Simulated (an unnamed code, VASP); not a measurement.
## C: VASP beside the unnamed code

INCAR

```
SYSTEM = C
PREC = Accurate ; ENCUT = 1000
EDIFF = 1E-6 ; ISMEAR = 0
SIGMA = 0.05 ; LREAL = Auto
LASPH = .TRUE. ; NELM = 120
ALGO = Normal ; ISIF = 2
LWAVE = .FALSE. ; LCHARG = .FALSE.
GGA = PS ; NBANDS = 43
GGA_COMPAT = .FALSE.
```

File KPOINTS:

```
Automatic mesh
0
G
  6 6 6
  0 0 0
```

POSCAR

```
C
1.0
    0.0000000000      3.5537981836     -3.5537981836
   -3.5537981836      0.0000000000     -3.5537981836
   -3.5537981836      3.5537981836      0.0000000000
C
15
Direct
    0.2500000000      0.7500000000      0.2500000000
    0.7500000000      0.2500000000      0.2500000000
    0.2500000000      0.2500000000      0.2500000000
    0.7500000000      0.7500000000      0.7500000000
    0.2500000000      0.7500000000      0.7500000000
    0.7500000000      0.2500000000      0.7500000000
    0.2500000000      0.2500000000      0.7500000000
    0.8750000000      0.3750000000      0.3750000000
    0.3750000000      0.3750000000      0.3750000000
    0.8437500000      0.8437500000      0.3437500000
    0.3750000000      0.8750000000      0.3750000000
    0.8750000000      0.3750000000      0.8750000000
    0.3750000000      0.3750000000      0.8750000000
    0.8750000000      0.8750000000      0.8750000000
    0.3750000000      0.8750000000      0.8750000000
```

Input for the unnamed code:

```yaml
crystal:
  lattice:
    - [0.0, 3.5537981836, -3.5537981836]
    - [-3.5537981836, 0.0, -3.5537981836]
    - [-3.5537981836, 3.5537981836, 0.0]
  atoms:
    - { symbol: C, position: [0.25, 0.75, 0.25] }
    - { symbol: C, position: [0.75, 0.25, 0.25] }
    - { symbol: C, position: [0.25, 0.25, 0.25] }
    - { symbol: C, position: [0.75, 0.75, 0.75] }
    - { symbol: C, position: [0.25, 0.75, 0.75] }
    - { symbol: C, position: [0.75, 0.25, 0.75] }
    - { symbol: C, position: [0.25, 0.25, 0.75] }
    - { symbol: C, position: [0.875, 0.375, 0.375] }
    - { symbol: C, position: [0.375, 0.375, 0.375] }
    - { symbol: C, position: [0.84375, 0.84375, 0.34375] }
    - { symbol: C, position: [0.375, 0.875, 0.375] }
    - { symbol: C, position: [0.875, 0.375, 0.875] }
    - { symbol: C, position: [0.375, 0.375, 0.875] }
    - { symbol: C, position: [0.875, 0.875, 0.875] }
    - { symbol: C, position: [0.375, 0.875, 0.875] }
basis:
  ecutwfc: 420
kpoints:
  mp_grid: { grid: [6, 6, 6] }
hamiltonian:
  xc: pbesol
  pseudopotentials: { kind: paw, paw: { folder: soft_1 } }
scf:
  occupations: { method: gaussian, width: 0.05 }
output:
  forces: true
  stress: true
  eigenvalues: true
```

Change from the starting cell: C vacancy; atom 10 moved 0.250 of the way to it and +0.000 Å across, host rigid.

Alike in both runs: task single point; functional PBEsol; k mesh 6 × 6 × 6; occupations gaussian, width 0.05 eV; no spin polarisation.

|  | VASP | unnamed code |
| --- | --- | --- |
| version | VASP 6.6.1 | unnamed code |
| potentials or method | VASP PAW PBE potentials, release 64 (C_h) | scalar-relativistic, plane waves, PAW |
| plane-wave cutoff (eV) | 1000 | 420 |
| valence electrons in the cell | 60 | 60 |

```csv
,VASP,unnamed code,unnamed code less VASP
gap on the k mesh at the Fermi level (eV),none,none,-
rms of the force components (eV/Å),1.445,1.447,+0.0019
```

VASP's potentials were made for PBE, not for PBEsol, and the unnamed code warns of the same on its side. Atom by atom the forces differ by 0.004 eV/Å (rms over components). A gap of «none» marks a metal or a gap that the smearing closes. With one functional, cell and mesh, what is left measures potentials, basis and numerics.

Cost of the runs:

- unnamed code: 6 s of wall time on 4 threads of an Arm Neoverse N1, started by `dft run input.yaml --threads 4 --pin off --max-ram 8192MiB --backend cpu --events-out ev --progress --plain --runs-dir out`.

Each run was timed once on a shared host, so it is rough. A time includes anything else that the run computed. The unnamed code was a development build. These times show the scale of the cost.
